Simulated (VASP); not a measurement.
# LiIn4 (C2/m) in VASP: single point with PBE

Aim: the single point of LiIn4 with PBE.

Program: VASP 6.6.1. These are calculated values, not measurements. Logs are shortened: lines on timing, memory, paths and dates and some standing lists are left out, and cuts for length are marked.

## (1) The cell of the first run

It takes space group C2/m (No. 12, monoclinic). The conventional cell has a = 5.899 Å, b = 3.407 Å, c = 12.635 Å, α = 90.00°, β = 98.80°, γ = 90.00°. Within 4.0 Å of Li (site symmetry 2/m) lie 6 In at 3.00 to 3.01 Å and 6 Li at 3.41 Å. Within 4.3 Å of In (site symmetry m) lie 12 In at 3.29 to 3.41 Å. In (site symmetry m) has 3 Li at 3.00 to 3.01 Å and 9 In at 3.29 to 3.41 Å within 4.0 Å.

## (2) Single point, PBE

INCAR

```
  PREC = Accurate
  ENCUT = 520
  EDIFF = 1E-6
  ISMEAR = 0
  SIGMA = 0.1
  LREAL = F
  LASPH = T
  NELM = 60
  ALGO = Fast
  ISIF = 2
  LWAVE = F
  LCHARG = F
  GGA = PE
  NBANDS = 36
```

KPOINTS

```
regular mesh
0
Gamma
  12 12 4
```

POSCAR

```
LiIn4
1.0
    2.9493216001     -1.7035992044      0.0311217918
    2.9493216001      1.7035992044      0.0311217918
   -2.0646631937      0.0000000000     12.4656291561
Li In
1 4
Direct
    0.0000000000      0.0000000000      0.0000000000
    0.7970964770      0.7970964770      0.3934972011
    0.2029035230      0.2029035230      0.6065027989
    0.6062254861      0.6062254861      0.8182833608
    0.3937745139      0.3937745139      0.1817166392
```

Potentials or basis: VASP PAW PBE potentials, release 64 (Li_sv, In_d).

On the command line:

```bash
$ cat potpaw_PBE.64/Li_sv/POTCAR potpaw_PBE.64/In_d/POTCAR > POTCAR
$ mpirun -np 1 vasp_std > vasp.out
```

OUTCAR:

```text
PREC = Accurate
   ENCUT = 520
   EDIFF = 1E-6
   ISMEAR = 0
   LREAL = F
   LASPH = T
   NELM = 60
   ISIF = 2
   GGA = PE

 ion  position               nearest neighbor table
   1  0.000  0.000  0.000-   4 3.00   4 3.00   5 3.00   5 3.00   4 3.01   5 3.01
   2  0.797  0.797  0.393-   5 3.29   5 3.29   5 3.30   3 3.30   3 3.30   3 3.32
   3  0.203  0.203  0.607-   4 3.29   4 3.29   4 3.30   2 3.30   2 3.30   2 3.32
   4  0.606  0.606  0.818-   1 3.00   1 3.00   1 3.01   3 3.29   3 3.29   3 3.30
   5  0.394  0.394  0.182-   1 3.00   1 3.00   1 3.01   2 3.29   2 3.29   2 3.30

  LATTYP: Found a base centered monoclinic cell.
 ALAT       =     5.8989715940
 B/A-ratio  =     0.5775919335
 C/A-ratio  =     2.1419760447
 COS(beta)  =    -0.1529834742

  Lattice vectors:

 A1 = (   2.9493216001,  -1.7035992044,   0.0311217918)
 A2 = (   2.9493216001,   1.7035992044,   0.0311217918)
 A3 = (  -2.0646631937,   0.0000000000,  12.4656291561)

Analysis of symmetry for initial positions (statically):
=====================================================================
 Subroutine PRICEL returns:
 Original cell was already a primitive cell.

 Routine SETGRP: Setting up the symmetry group for a
 base centered monoclinic supercell.

 Subroutine GETGRP returns: Found  4 space group operations
 (whereof  4 operations were pure point group operations)
 out of a pool of  4 trial point group operations.

The static configuration has the point symmetry C_2h.

Analysis of symmetry for dynamics (positions and initial velocities):
=====================================================================
 Subroutine PRICEL returns:
 Original cell was already a primitive cell.

 Routine SETGRP: Setting up the symmetry group for a
 base centered monoclinic supercell.

 Subroutine GETGRP returns: Found  4 space group operations
 (whereof  4 operations were pure point group operations)
 out of a pool of  4 trial point group operations.

The dynamic configuration has the point symmetry C_2h.

 Subroutine INISYM returns: Found  4 space group operations
 (whereof  4 operations are pure point group operations),
 and found     1 'primitive' translations

----------------------------------------------------------------------------------------

                                     Primitive cell

  volume of cell :     125.4851

  direct lattice vectors                    reciprocal lattice vectors
     2.949321600 -1.703599204  0.031121792     0.169234733 -0.293496263  0.028030091
     2.949321600  1.703599204  0.031121792     0.169234733  0.293496263  0.028030091
    -2.064663194  0.000000000 12.465629156    -0.000845026  0.000000000  0.080080620

  length of vectors
     3.406129286  3.406129286 12.635455843     0.339950198  0.339950198  0.080085078

  position of ions in fractional coordinates (direct lattice)
     0.000000000  0.000000000  0.000000000
     0.797096477  0.797096477  0.393497201
     0.202903523  0.202903523  0.606502799
     0.606225486  0.606225486  0.818283361
     0.393774514  0.393774514  0.181716639

  ion indices of the primitive-cell ions
   primitive index   ion index
                 1           1
                 2           2
                 3           3
                 4           4
                 5           5

----------------------------------------------------------------------------------------

 KPOINTS: regular mesh

Automatic generation of k-mesh.
 Grid dimensions read from file:
 generate k-points for:   12   12    4

 Generating k-lattice:

  Cartesian coordinates                     Fractional coordinates (reciprocal lattice)
     0.014102894 -0.024458022  0.002335841     0.083333333  0.000000000 -0.000000000
     0.014102894  0.024458022  0.002335841     0.000000000  0.083333333 -0.000000000
    -0.000211256  0.000000000  0.020020155     0.000000000  0.000000000  0.250000000

  Length of vectors
     0.028329183  0.028329183  0.020021269

  Shift w.r.t. Gamma in fractional coordinates (k-lattice)
     0.000000000  0.000000000  0.000000000

 Subroutine IBZKPT returns following result:
 ===========================================

 Found    164 irreducible k-points:

 Following reciprocal coordinates:
            Coordinates               Weight
  0.000000  0.000000  0.000000      1.000000
  0.083333 -0.000000  0.000000      4.000000
  0.166667 -0.000000  0.000000      4.000000
  0.250000 -0.000000  0.000000      4.000000
  0.333333  0.000000  0.000000      4.000000
  0.416667  0.000000  0.000000      4.000000
[... 16 lines left out ...]
  0.500000  0.166667  0.000000      4.000000
 -0.416667  0.166667  0.000000      4.000000
 [... further k-points ...]
   k-points           NKPTS =    164   k-points in BZ     NKDIM =    164   number of bands    NBANDS=     36
   number of dos      NEDOS =    301   number of ions     NIONS =      5
   total plane-waves  NPLWV =  75264
   dimension x,y,z NGX =    28 NGY =   28 NGZ =   96
   dimension x,y,z NGXF=    56 NGYF=   56 NGZF=  192
   ions per type =               1   4
   NGX,Y,Z   is equivalent  to a cutoff of  13.67, 13.67, 12.63 a.u.
   NGXF,Y,Z  is equivalent  to a cutoff of  27.33, 27.33, 25.26 a.u.
 SYSTEM =  unknown system
   PREC   = accura    normal or accurate (medium, high low for compatibility)
   ISTART =      0    job   : 0-new  1-cont  2-samecut
   ICHARG =      2    charge: 1-file 2-atom 10-const
   ISPIN  =      1    spin polarized calculation?
   LNONCOLLINEAR =      F non collinear calculations
   LSORBIT =      F    spin-orbit coupling
   LASPH  =      T    aspherical Exc in radial PAW
   ENCUT  =  520.0 eV  38.22 Ry    6.18 a.u.   6.33  6.33 23.49*2*pi/ulx,y,z
   NELM   =     60;   NELMIN=  2; NELMDL= -5     # of ELM steps
   EDIFF  = 0.1E-05   stopping-criterion for ELM
   LREAL  =      F    real-space projection
   EDIFFG = 0.1E-04   stopping-criterion for IOM
   NSW    =      0    number of steps for IOM
   IBRION =     -1    ionic relax: 0-MD 1-quasi-New 2-CG
   NFREE  =      0    steps in history (QN), initial steepest desc. (CG)
   ISIF   =      2    stress and relaxation
   ISYM   =      2    0-nonsym 1-usesym 2-fastsym
   POTIM  = 0.5000    time-step for ionic-motion
   TEBEG  =    0.0;   TEEND  =   0.0 temperature during run
   PSTRESS=    0.0 pullay stress
   NELECT =      55.0000    total number of electrons
   NUPDOWN=      -1.0000    fix difference up-down
   EMIN   =  10.00;   EMAX   =-10.00  energy-range for DOS
   EFERMI =   0.00;   METHOD = LEGACY
   ISMEAR =     0;   SIGMA  =   0.10  broadening in eV -4-tet -1-fermi 0-gaus
   EFERMI_NEDOS =   21; number of points for ismear=-14 and -15
   IALGO  =     68    algorithm
   IMIX   =      4    mixing-type and parameters
     AMIX     =   0.40;   BMIX     =  1.00
     AMIX_MAG =   1.60;   BMIX_MAG =  1.00
  volume/ion in A,a.u.               =      25.10       169.36
  Fermi-wavevector in a.u.,A,eV,Ry     =   1.243555  2.349978 21.040446  1.546429
  Thomas-Fermi vector in A             =   2.377861
   LORBIT       =      0    0 simple, 1 ext, 2 COOP (PROOUT), +10 PAW based schemes
   GGA     = PE    functional components
   LHFCALC =     F    Hartree Fock is set to
   AEXX    =    0.0000 exact exchange contribution
   IVDW    =     0    specifies the selected vdW correction
   LEPSILON=     F    determine dielectric tensor
   LRPA    =     F    only Hartree local field effects (RPA)
 non-spin polarized calculation
 RMM-DIIS sequential band-by-band and
 Gauss-broadening in eV      SIGMA  =   0.10
  energy-cutoff  :      520.00
  volume of cell :      125.49
 maximum number of plane-waves:      3403
 NGX is ok and might be reduce to    28

 number of electron      54.9999999 magnetization

 Free energy of the ion-electron system (eV)
  ---------------------------------------------------
  ext. energy  EPLUGINS =         0.00000000
  ---------------------------------------------------
  free energy    TOTEN  =       -12.53401829 eV

  energy without entropy =      -12.52478328  energy(sigma->0) =      -12.52940078

 E-fermi :   6.3125     XC(G=0):  -9.7161

 val. band max:        6.3053895930   @ k =  -0.3333   0.0000   0.2500
 cond. band min:       6.3152210135   @ k =  -0.3333  -0.3333   0.2500
 fundamental gap:      0.0098314205
 Fermi energy:         6.3124801315

 k-point     1 :       0.0000    0.0000    0.0000
  band No.  band energies     occupation
      1     -40.4500      2.00000
      2      -8.3178      2.00000
      3      -8.2991      2.00000
      4      -8.2764      2.00000
      5      -8.2755      2.00000
      6      -8.2608      2.00000
[... 28 lines left out ...]
     35      15.2247      0.00000
     36      15.2604      0.00000

 k-point     2 :       0.0833   -0.0000    0.0000
  band No.  band energies     occupation
      1     -40.4498      2.00000
      2      -8.3103      2.00000
      3      -8.3005      2.00000
      4      -8.2872      2.00000
      5      -8.2668      2.00000
      6      -8.2630      2.00000
[... 28 lines left out ...]
     35      14.5874      0.00000
     36      14.7628      0.00000

 k-point     3 :       0.1667   -0.0000    0.0000
  band No.  band energies     occupation
      1     -40.4492      2.00000
      2      -8.3319      2.00000
      3      -8.3160      2.00000
      4      -8.2878      2.00000
      5      -8.2627      2.00000
      6      -8.2530      2.00000
[... 28 lines left out ...]
     35      13.9333      0.00000
     36      14.2507      0.00000

 k-point     4 :       0.2500   -0.0000    0.0000
  band No.  band energies     occupation
      1     -40.4483      2.00000
      2      -8.3735      2.00000
      3      -8.3396      2.00000
      4      -8.3012      2.00000
      5      -8.2781      2.00000
      6      -8.2552      2.00000
[... 28 lines left out ...]
     35      13.1540      0.00000
     36      13.5279      0.00000

 k-point     5 :       0.3333    0.0000    0.0000
  band No.  band energies     occupation
      1     -40.4475      2.00000
      2      -8.4121      2.00000
      3      -8.3636      2.00000
      4      -8.3151      2.00000
      5      -8.3090      2.00000
      6      -8.2901      2.00000
[... 655 lines left out ...]
 k-point    22 :       0.4167    0.1667   -0.0000
  band No.  band energies     occupation
      1     -40.4472      2.00000
      2      -8.3689      2.00000
      3      -8.3239      2.00000
      4      -8.3098      2.00000
      5      -8.2888      2.00000
      6      -8.2755      2.00000
[... 28 lines left out ...]
     35      10.4763      0.00000
     36      11.0115      0.00000

 k-point    23 :       0.5000    0.1667    0.0000
  band No.  band energies     occupation
      1     -40.4466      2.00000
      2      -8.3933      2.00000
      3      -8.3203      2.00000
      4      -8.3161      2.00000
      5      -8.3064      2.00000
      6      -8.2892      2.00000
[... 28 lines left out ...]
     35       9.5624      0.00000
     36      10.9393      0.00000

 k-point    24 :      -0.4167    0.1667    0.0000
  band No.  band energies     occupation
      1     -40.4464      2.00000
      2      -8.4026      2.00000
      3      -8.3222      2.00000
      4      -8.3202      2.00000
      5      -8.3036      2.00000
      6      -8.2994      2.00000
[... 28 lines left out ...]
     35       9.9238      0.00000
     36      11.0100      0.00000

 [... further k-points ...]

------------------------ aborting loop because EDIFF is reached ----------------------------------------

  FORCE on cell =-STRESS in cart. coord.  units (eV):
  Direction    XX          YY          ZZ          XY          YZ          ZX
  --------------------------------------------------------------------------------------
  -------------------------------------------------------------------------------------
  Total       -0.0391628     -0.0533553     -0.0520300      0.0000000      0.0000000      0.0169669
  in kB       -0.5000252     -0.6812341     -0.6643120      0.0000000      0.0000000      0.2166306
  external PRESSURE =      -0.6151905 kB  Pullay stress =       0.0000000 kB

 VOLUME and BASIS-vectors are now :
 -----------------------------------------------------------------------------
  energy-cutoff  :      520.00
  volume of cell :      125.49
      direct lattice vectors                 reciprocal lattice vectors
     2.949321600 -1.703599204  0.031121792     0.169234733 -0.293496263  0.028030091
     2.949321600  1.703599204  0.031121792     0.169234733  0.293496263  0.028030091
    -2.064663194  0.000000000 12.465629156    -0.000845026  0.000000000  0.080080620

 POSITION                                       TOTAL-FORCE (eV/Angst)
 -----------------------------------------------------------------------------------
      0.00000      0.00000      0.00000         0.000000      0.000000      0.000000
      3.88935      0.00000      4.95480         0.001681      0.000000      0.002469
     -0.05537      0.00000      7.57307        -0.001681      0.000000     -0.002469
      1.88643      0.00000     10.23815         0.002711      0.000000      0.001893
      1.94755      0.00000      2.28972        -0.002711      0.000000     -0.001893
 -----------------------------------------------------------------------------------
    total drift:                                0.000000     -0.000000      0.000000

  FREE ENERGIE OF THE ION-ELECTRON SYSTEM (eV)
  ---------------------------------------------------
  free  energy   TOTEN  =       -12.5340182861 eV

  energy  without entropy=      -12.5247832814  energy(sigma->0) =      -12.52940078
```

Wall time 51 min (1 thread of Intel Xeon 8259CL, shared host); peak memory 0.62 GiB.

Results:

* Free energy: -12.5340 eV
* Largest force: 0.003 eV/Å
* Band gap on the k mesh: zero (an odd number of electrons rules out a gap without spin polarisation)

Forces in eV/Å, atoms in the order of the input:
```
Li   0.000  0.000  0.000
In   0.002  0.000  0.002
In  -0.002  0.000 -0.002
In   0.003  0.000  0.002
In  -0.003  0.000 -0.002
```

Levels at points of the mesh, in eV from the Fermi level:
```tsv
k point	band 23	band 24	band 25	band 26	band 27	band 28	band 29	band 30	band 31	band 32
(0.00, 0.00, 0.00)	-8.36	-7.26	-5.18	-3.25	0.39	1.68	7.56	7.86	7.89	8.06
(0.50, 0.00, 0.00)	-4.54	-3.91	-3.23	-2.87	-2.16	-0.77	-0.55	0.70	2.38	3.69
(0.50, 0.50, 0.00)	-4.46	-4.06	-3.30	-2.39	-2.15	-1.46	-0.53	1.78	2.03	3.14
(0.00, 0.00, 0.50)	-8.47	-7.00	-5.63	-2.33	-1.13	3.78	4.76	7.85	7.88	8.26
(0.50, 0.00, 0.50)	-4.47	-4.07	-3.31	-2.40	-2.14	-1.48	-0.54	1.82	2.03	3.11
(0.50, 0.50, 0.50)	-4.55	-3.90	-3.23	-2.85	-2.16	-0.78	-0.56	0.73	2.39	3.66
```

Caveat: the cutoff is under 1.25 times the usual one of these potentials, so pressure, stress and relaxed cells hold a basis-set (Pulay) error; spin-orbit coupling is left out, which moves the levels of the heavy elements.
